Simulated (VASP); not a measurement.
Re, 2 atoms in the cell. The structure is hexagonal, space group P6_3/mmc (No. 194). The conventional cell has a = 2.761 Å, b = 2.761 Å, c = 4.458 Å, α = 90.00°, β = 90.00°, γ = 120.00°. Within 3.6 Å of Re (site symmetry -6m2) lie 12 Re at 2.74 to 2.76 Å. 

```yaml
Program: VASP 6.6.1
Task: single point
Functional: PBEsol
Potentials_or_basis: VASP PAW PBE potentials, release 64 (Re)
Cutoff: 600 eV
k_mesh: 17 × 17 × 9
Occupations: gaussian, width 0.05 eV
Spin: no spin polarisation
Dipole_correction: no
Further_INCAR_settings: ALGO = Normal; EDIFF = 1e-06; NBANDS = 14
```

Potentials or basis: VASP PAW PBE potentials, release 64 (Re).

Run with:

```console
$ cat potpaw_PBE.64/Re/POTCAR > POTCAR
$ mpirun -np 1 vasp_std > vasp.out
```

Hardware: 1 thread of Intel Xeon 8481C, on a shared host.

Question: How long does it take, and how much memory?

Answer: Run time: 52 s on 1 thread of Intel Xeon 8481C (shared host), peak memory 0.21 GiB. Counts: scf iterations 12, k points 165.
